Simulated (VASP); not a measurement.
A run of VASP 6.6.1:

File INCAR:

```
ALGO = Normal
EDIFF = 1E-6
ENCUT = 520
GGA = PE
ISIF = 2
ISMEAR = -1
ISPIN = 2
LASPH = T
LCHARG = F
LMAXMIX = 4
LORBIT = 11
LREAL = F
LWAVE = F
MAGMOM = 0 0.45
NBANDS = 24
NELM = 150
PREC = Accurate
SIGMA = 0.1
```

The input KPOINTS:

```
k-points
0
Gamma
  9 9 9
```

Contents of POSCAR:

```
MnHg
1.0
    3.2880000000      0.0000000000      0.0000000000
    0.0000000000      3.2880000000      0.0000000000
    0.0000000000      0.0000000000      3.3130000000
Hg Mn
1 1
Direct
    0.0000000000      0.0000000000      0.0000000000
    0.5000000000      0.5000000000      0.5000000000
```

Potentials or basis: VASP PAW PBE potentials, release 64 (Hg, Mn_pv).

Run with:

```sh
$ cat potpaw_PBE.64/Hg/POTCAR potpaw_PBE.64/Mn_pv/POTCAR > POTCAR
$ mpirun -np 1 vasp_std > vasp.out
```

Hardware: 1 thread of AMD EPYC 9755 128-Core Processor (shared host).

**Question.** Estimate the wall time of this run.

**Answer.** Wall time 2.8 min on 1 thread of AMD EPYC 9755 128-Core Processor, with other jobs on the host, peak memory 0.19 GiB. Counts: scf iterations 16, k points 75.
